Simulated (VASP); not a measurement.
## InAs: single point with PBE+D3(BJ)

The system is InAs, a slab with vacuum.

```
In As
1.0
     4.17400    0.00000    0.00000
    -2.08700    3.61479    0.00000
     0.00000    0.00000   28.00000
In As
1 1
Direct
  0.33333 0.66667 0.51793
  0.66667 0.33333 0.48207
```

```json
{
 "Program": "VASP 6.6.1",
 "Task": "single point",
 "Functional": "PBE",
 "Dispersion": "D3(BJ)",
 "Potentials or basis": "VASP PAW PBE potentials, release 64 (In_d, As)",
 "Cutoff": "400 eV",
 "k mesh": "9 × 9 × 1",
 "Occupations": "gaussian, width 0.01 eV",
 "Spin": "no spin polarisation"
}
```

```yaml
Largest_force: 0.791 eV/Å
Band_gap_on_the_k_mesh: 0.68 eV (least direct gap 0.95 eV)
Dispersion_energy_per_atom: -0.144 eV
```

Forces on the atoms (eV/Å):
```
In   0.000  0.000 -0.791
As   0.000  0.000  0.791
```

Levels at points of the mesh, in eV from the valence-band top:
```
           k point  band 5  band 6  band 7  band 8  band 9  band 10  band 11  band 12  band 13  band 14
(0.00, 0.00, 0.00)  -14.27  -10.99   -3.56    0.00    0.00     0.95     2.14     3.51     3.97     4.61
```

Run time: 3.1 min on 1 thread of Intel Xeon 8481C (shared host), peak memory 0.4 GiB.

Caveat: semilocal functionals underestimate gaps, and a narrow one can read as zero; spin-orbit coupling is left out, which moves the levels of the heavy elements.
